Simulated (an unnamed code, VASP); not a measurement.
## One calculation of H, two programs

```xyz
2
Lattice="-1.7627 1.7627 2.1938 1.7627 -1.7627 2.1938 1.7627 1.7627 -2.1938" Properties=species:S:1:pos:R:3 pbc="T T T"
H     0.0000    0.0000    4.0080
H     0.0000    0.0000    0.3796
```

Alike in both runs: functional PBEsol; k mesh 10 × 10 × 10; no spin polarisation.

The unnamed code relaxed the structure, and its values are those at the end. VASP's run is a single point on that final structure, the one shown.

|  | VASP | unnamed code |
| --- | --- | --- |
| version | VASP 6.6.1 | unnamed code |
| potentials or method | VASP PAW PBE potentials, release 64 (H), cutoff 500 eV | all-electron LAPW, scalar-relativistic |
| occupations | gaussian, width 0.01 eV | fixed |

```csv
,VASP,unnamed code,unnamed code less VASP
gap on the k mesh at the Fermi level (eV),8.88,8.89,+0.002
pressure (GPa),-0.2,0.0,+0.20
rms of the force components (eV/Å),0.004,0.000,-0.0042
```

VASP's potentials were made for PBE, not for PBEsol. The unnamed code ran all-electron here, and VASP with PAW potentials.

Cost of the runs:

|  | unnamed code | VASP |
| --- | --- | --- |
| wall time | 29 s | not given |
| run on | 1 thread | 1 core |
| processor | Arm Neoverse V1 | Intel Xeon Platinum 8375C (Ice Lake) |
| launch command | `dft run input.yaml --threads 1 --pin off --max-ram 3072MiB --backend cpu --events-out ev --progress --plain --runs-dir out` | `mpirun -np 1 vasp_std > vasp.out` |

Each time is that of a single run on a shared host, so it is rough. The unnamed code's time covers its whole relaxation, of 3 steps. The unnamed code was a development build.
